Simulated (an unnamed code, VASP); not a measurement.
LiZrN: VASP beside the unnamed code

```
Li Zr N
1.0
     4.04877   -0.05751   -0.00594
    -0.05751    4.11665   -0.03210
    -0.02026   -0.10952   13.48387
Li Zr N
4 4 4
Direct
  0.01723 0.46873 0.29297
  0.95535 0.46943 0.78611
  0.50379 0.98627 0.20545
  0.48780 0.99468 0.71971
  0.97180 0.50435 0.03923
  0.97360 0.46592 0.55201
  0.50847 0.00346 0.45232
  0.50273 0.01201 0.96010
  0.02377 0.00698 0.49367
  0.02705 0.03003 0.99297
  0.47859 0.50524 0.50193
  0.54982 0.55290 0.00354
```

Change from the starting cell: cell x2, atoms moved at random (sigma 0.1 Å) and cell strained at random (1.5 %), then relaxed without symmetry.

Alike in both runs: task relaxation of cell and atoms; functional PBE; k mesh 6 × 6 × 2; occupations gaussian, width 0.2 eV; no spin polarisation.

|  | VASP | unnamed code |
| --- | --- | --- |
| version | VASP 6.6.1 | unnamed code |
| potentials or method | VASP PAW PBE potentials, release 64 (Li_sv, Zr_sv, N), cutoff 600 eV | scalar-relativistic, plane waves, PAW |
| valence electrons in the cell | 80 | 80 |

```tsv
	VASP	unnamed code	unnamed code less VASP
gap on the k mesh at the Fermi level, each at its own relaxed structure (eV)	none	none	-
relaxed volume (Å³/atom)	19.04	18.96	-0.085
relaxed length of the cell vector where the two differ most (Å)	14.232	14.094	-0.1386
```

A gap of «none» marks a metal or a gap that the smearing closes.

Noted on VASP's run: the cutoff is under 1.25 times that of the potentials, so the pressure is a little rough.

Cost of the runs:

|  | VASP | unnamed code |
| --- | --- | --- |
| wall time | not given | 8.7 min |
| run on | 1 MPI rank | 1 thread |
| processor | AMD EPYC 7R13 (Zen 3) | Intel Xeon at 2.5 GHz (Skylake/Cascade Lake) |
| GPUs | 1 NVIDIA H100 GPU | none |
| launch command | `mpirun -np 1 vasp_std > vasp.out` | `dft run input.yaml --threads 1 --pin off --max-ram 2560MiB --backend cpu --events-out ev --progress --plain --runs-dir out` |

Each time is that of a single run on a shared host, so it is rough. The unnamed code's time covers its whole relaxation, of 6 steps. The unnamed code was a development build. These times show the scale of the cost.
